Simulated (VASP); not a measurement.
Input of a VASP 6.6.1 run:

The input INCAR:

```
SYSTEM = BeTe
  PREC = Accurate
  ENCUT = 520
  EDIFF = 1E-8
  ISMEAR = -1
  SIGMA = 0.05
  LREAL = .FALSE.
  LASPH = .TRUE.
  NELM = 120
  ALGO = Normal
  ISIF = 2
  LWAVE = .FALSE.
  LCHARG = .FALSE.
  GGA = PE
  LEFG = .TRUE.
  NBANDS = 11
  GGA_COMPAT = .FALSE.
```

Contents of KPOINTS:

```
Automatic mesh
0
G
  13 13 13
  0 0 0
```

POSCAR

```
BeTe
1.0
    0.0000000000      2.6438378004      2.6438378004
    2.6438378004      0.0000000000      2.6438378004
    2.6438378004      2.6438378004      0.0000000000
Be Te
1 1
Direct
    0.0000000000      0.0000000000      0.0000000000
    0.5000000000      0.5000000000      0.5000000000
```

Potentials or basis: VASP PAW PBE potentials, release 64 (Be, Te).

Run with:

```console
$ cat potpaw_PBE.64/Be/POTCAR potpaw_PBE.64/Te/POTCAR > POTCAR
$ mpirun -np 1 vasp_std > vasp.out
```

Task: Predict the band gap on the k mesh.

Result: Zero (bands 4 and 5 overlap by 1.21 eV).

Task: Predict the pressure.

Result: 3.1 GPa.

Caveat: the cell stands under pressure; spin-orbit coupling is left out, which moves the levels of the heavy elements.

The VASP run behind this (2 atoms in its input) took 22 s of wall time on one MPI rank of Intel Xeon Platinum 8488C (Sapphire Rapids). The host was shared with other jobs.
